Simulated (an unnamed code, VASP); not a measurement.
**One calculation of CsBeSe2, two programs**

```xyz
8
Lattice="1.9710 3.4139 0.0000 -1.9710 3.4139 0.0000 0.0000 0.0000 15.6659" Properties=species:S:1:pos:R:3 pbc="T T T"
Cs   -0.0002    2.2760    3.9165
Cs   -0.0002    4.5517   11.7494
Be    0.0000    0.0000    0.0000
Be    0.0000    0.0000    7.8330
Se   -0.0002    2.2760    9.2822
Se   -0.0002    4.5517    1.4493
Se   -0.0002    2.2760   14.2167
Se    0.0000    4.5521    6.3837
```

Alike in both runs: task single point; functional PBEsol; k mesh 5 × 5 × 2; occupations fermi-dirac, width 0.0734 eV; no spin polarisation.

|  | VASP | unnamed code |
| --- | --- | --- |
| version | VASP 6.6.1 | unnamed code |
| potentials or method | VASP PAW PBE potentials, release 64 (Cs_sv, Be, Se) | PAW plane waves |
| plane-wave cutoff (eV) | 600 | 420 |
| valence electrons in the cell | 46 | 86 |

|  | VASP | unnamed code | unnamed code less VASP |
| --- | --- | --- | --- |
| gap on the k mesh at the Fermi level (eV) | none | none | - |
| pressure (GPa) | -3.8 | -3.9 | -0.14 |
| traceless stress, the component that is largest in VASP (GPa) | 2.35 | 2.31 | -0.038 |
| rms of the force components (eV/Å) | 0.649 | 0.644 | -0.0050 |

VASP's potentials were made for PBE, not for PBEsol. Atom by atom the forces differ by 0.005 eV/Å (rms over components). A gap of «none» marks a metal or a gap that the smearing closes. The functional is the same, so the differences come from potentials, cutoffs and numerics. VASP's potentials hold 46 valence electrons a cell and the unnamed code's 86, so a difference there can come from the potentials and not from the codes. The unnamed code's warnings: structure snapped to symmetry.

The k mesh is coarse, so the values compare programs but aren't converged. Spin-orbit coupling is off throughout.

Time and hardware:

- unnamed code: 5.8 s of wall time on 1 thread of an Arm Neoverse V2, started by `dft run input.yaml --threads 1 --pin off --max-ram 2560MiB --backend cpu --events-out ev --progress --plain --runs-dir out`.

Each time is that of a single run on a shared host, so it is rough. A run may also have computed things that aren't shown. The unnamed code was a development build.
